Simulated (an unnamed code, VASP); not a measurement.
One calculation of Si2W, two programs

```xyz
3
Lattice="4.0522 0.0000 0.0000 -2.0261 3.5093 0.0000 0.0000 0.0000 4.4574" Properties=species:S:1:pos:R:3 pbc="T T T"
W     0.0000    0.0000    0.0000
Si    0.0000    2.3395    2.2287
Si    2.0261    1.1698    2.2287
```

Alike in both runs: task relaxation of cell and atoms; functional PBE; k mesh 10 × 10 × 8; occupations fermi-dirac, width 0.1 eV; no spin polarisation.

```csv
,VASP,unnamed code
version,VASP 6.6.1,unnamed code
potentials or method,"VASP PAW PBE potentials, release 64 (W_sv, Si)","PAW with the unnamed code's default frozen-core files, scalar-relativistic"
plane-wave cutoff (eV),600,420
valence electrons in the cell,22,22
```

```csv
,VASP,unnamed code,unnamed code less VASP
relaxed volume (Å³/atom),14.16,14.15,-0.011
relaxed cell length with the largest relative difference (Å),2.598,2.597,-0.0014
```

Spin-orbit coupling is off throughout. Noted on VASP's run: the volume moved by over 15 %.

How long it took:

|  | VASP | unnamed code |
| --- | --- | --- |
| wall time | not given | 30 s |
| run on | 1 core | 1 thread |
| processor | AMD EPYC 9R45 (Zen 5) | Intel Xeon 6975P-C (Granite Rapids) |
| launch command | `mpirun -np 1 vasp_std > vasp.out` | `dft run input.yaml --threads 1 --pin off --max-ram 3072MiB --backend cpu --events-out ev --progress --plain --runs-dir out` |

Each time is that of a single run on a host shared with other jobs, which can slow it. The unnamed code's time covers its whole relaxation, of 14 steps. The unnamed code was a development build.
